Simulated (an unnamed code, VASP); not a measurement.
# SbHW31S64: VASP beside the unnamed code

```xyz
97
Lattice="12.5083 0.0000 0.0000 -6.2542 10.8325 0.0000 0.0000 0.0000 12.1648" Properties=species:S:1:pos:R:3 pbc="T T T"
W    -0.0062    1.8034    3.0316
W     1.5606    0.8925    9.1250
W    -1.5679    4.5156    3.0364
W    -0.0428    3.5482    9.1208
W    -3.1285    7.2181    3.0459
W    -1.6490    6.3164    9.1395
W    -4.6936    9.9281    3.0411
W    -3.1445    9.0405    9.1246
W     3.1271    1.8032    3.0315
W     4.6793    0.9041    9.1255
W     1.5604    4.5122    3.0328
W     3.1669    3.5477    9.1215
W    -0.0031    7.2207    3.0403
W    -1.5626    9.9290    3.0449
W    -0.0672    9.0901    9.1397
W     6.2536    1.8042    3.0414
W     7.8157    0.9066    9.1293
W     4.6891    4.5157    3.0361
W     6.2601    3.6026    9.1218
W     3.1244    7.2206    3.0400
W     4.7691    6.3161    9.1397
W     1.5608    9.9252    3.0504
W     3.1880    9.0872    9.1400
W     9.3759    1.8045    3.0414
W    10.9514    0.9041    9.1256
W     7.8148    4.5102    3.0430
W     9.3715    3.6027    9.1220
W     6.2499    7.2184    3.0456
W     7.8157    6.3449    9.1144
W     4.6838    9.9292    3.0449
W     6.2650    9.0405    9.1246
S    -0.0167    1.7757    7.5341
S     1.5607    0.8992    1.4589
S    -0.0079    1.7813   10.7176
S     1.5606    0.9062    4.6104
S    -1.5751    4.5192    7.5583
S    -0.0025    3.6111    1.4535
S    -1.5767    4.5044   10.6942
S    -0.0082    3.6054    4.6038
S    -3.1495    7.2364    7.5274
S    -1.5694    6.3219    1.4618
S    -3.1751    7.2380   10.7203
S    -1.5623    6.3187    4.6228
S    -4.6941    9.9362    7.5332
S    -3.1267    9.0241    1.4689
S    -4.6941    9.9359   10.7133
S    -3.1286    9.0268    4.6190
S     3.1387    1.7753    7.5346
S     4.6932    0.8983    1.4614
S     3.1303    1.7804   10.7169
S     4.6871    0.9037    4.6178
S     1.5634    4.4314    7.4882
S     3.1235    3.6109    1.4537
S     1.5641    4.3638   10.7448
S     3.1292    3.6054    4.6034
S    -0.0654    7.2701    7.5736
S     1.5603    6.3194    1.4578
S    -0.1941    7.3207   10.8178
S     1.5603    6.3171    4.6164
S    -1.5923    9.9579    7.5340
S    -0.0019    9.0287    1.4668
S    -1.6055    9.9708   10.7262
S    -0.0058    9.0200    4.6280
S     6.2618    1.8029    7.5408
S     7.8148    0.8963    1.4663
S     6.2587    1.8094   10.7091
S     7.8146    0.9027    4.6232
S     4.6987    4.5186    7.5589
S     6.2549    3.6086    1.4621
S     4.7006    4.5038   10.6940
S     6.2502    3.6094    4.6179
S     3.1790    7.2624    7.5808
S     4.6906    6.3220    1.4617
S     3.3092    7.3142   10.8118
S     4.6833    6.3189    4.6225
S     1.5617    9.9212    7.5762
S     3.1231    9.0288    1.4666
S     1.5615    9.9328   10.6949
S     3.1271    9.0197    4.6280
S     9.3699    1.8030    7.5407
S    10.9364    0.8985    1.4613
S     9.3729    1.8095   10.7094
S    10.9422    0.9039    4.6179
S     7.8161    4.5120    7.5410
S     9.3747    3.6086    1.4620
S     7.8157    4.5163   10.6936
S     9.3788    3.6092    4.6182
S     6.2705    7.2358    7.5281
S     7.8150    6.3174    1.4677
S     6.2963    7.2375   10.7198
S     7.8148    6.3154    4.6224
S     4.7128    9.9565    7.5337
S     6.2481    9.0243    1.4687
S     4.7260    9.9696   10.7264
S     6.2500    9.0267    4.6191
Sb    1.5504    6.4560    9.3571
H     1.5613    3.4561    6.5231
```

Alike in both runs: task single point; functional PBE; k mesh 1 × 1 × 1; no spin polarisation.

|  | VASP | unnamed code |
| --- | --- | --- |
| version | VASP 6.6.1 | unnamed code |
| potentials or method | VASP PAW PBE potentials, release 64 (W_sv, S, Sb, H) | plane-wave PAW DFT |
| plane-wave cutoff (eV) | 400 | 420 |
| occupations | gaussian, width 0.01 eV | fixed |
| valence electrons in the cell | 824 | 834 |

```csv
,VASP,unnamed code,unnamed code less VASP
gap on the k mesh at the Fermi level (eV),0.21,0.22,+0.006
rms of the force components (eV/Å),0.008,0.007,-0.0018
```

VASP's potentials hold 824 valence electrons a cell and the unnamed code's 834, so a difference there can come from the potentials and not from the codes.

Spin-orbit coupling is off throughout.

Cost of the runs:

|  | VASP | unnamed code |
| --- | --- | --- |
| wall time | not given | 11 s |
| run on | 1 core | 8 threads |
| processor | Intel Xeon 8259CL | Arm Neoverse V2 |
| launch command | `mpirun -np 1 vasp_gam > vasp.out` | `dft run input.yaml --threads 8 --pin off --max-ram 19783MiB --backend cpu --events-out ev --progress --plain --runs-dir out` |

Each time is that of a single run on a host shared with other jobs, which can slow it. A run may also have computed things that aren't shown. The unnamed code was a development build. These times show the scale of the cost.
